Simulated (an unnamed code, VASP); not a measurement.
# Mo2As in VASP and in the unnamed code

```xyz
6
Lattice="4.6209 0.0000 0.0000 0.0000 5.6398 0.0000 0.0000 0.0000 3.5207" Properties=species:S:1:pos:R:3 pbc="T T T"
Mo    0.9260    2.1358    0.0000
Mo    3.6949    3.5040    0.0000
Mo    3.2365    0.6841    1.7604
Mo    1.3844    4.9557    1.7604
As    0.0000    0.0000    0.0000
As    2.3105    2.8199    1.7604
```

Alike in both runs: task relaxation of cell and atoms; functional PBE; k mesh 4 × 4 × 6; occupations gaussian, width 0.1 eV; no spin polarisation.

|  | VASP | unnamed code |
| --- | --- | --- |
| version | VASP 6.6.1 | unnamed code |
| potentials or method | VASP PAW PBE potentials, release 64 (Mo_sv, As), cutoff 600 eV | scalar-relativistic, plane waves, PAW |
| valence electrons in the cell | 66 | 86 |

```tsv
	VASP	unnamed code	unnamed code less VASP
gap on the k mesh at the Fermi level, each at its own relaxed structure (eV)	none	none	-
relaxed volume (Å³/atom)	18.43	18.37	-0.063
relaxed length of the cell vector where the two differ most in proportion (Å)	6.086	6.058	-0.0288
```

A gap of «none» marks a metal or a gap that the smearing closes. VASP's potentials hold 66 valence electrons a cell and the unnamed code's 86, so a difference there can come from the potentials and not from the codes.

Noted on VASP's run: the volume moved by over 15 %.

How long it took:

|  | VASP | unnamed code |
| --- | --- | --- |
| wall time | not given | 170 s |
| run on | 1 core | 1 thread |
| processor | Intel Xeon 6975P-C (Granite Rapids) | Arm Neoverse V1 |
| launch command | `mpirun -np 1 vasp_std > vasp.out` | `dft run input.yaml --threads 1 --pin off --max-ram 2560MiB --backend cpu --events-out ev --progress --plain --runs-dir out` |

Each time is that of a single run on a host shared with other jobs, which can slow it. The unnamed code's time covers its whole relaxation, of 14 steps. The unnamed code was a development build.
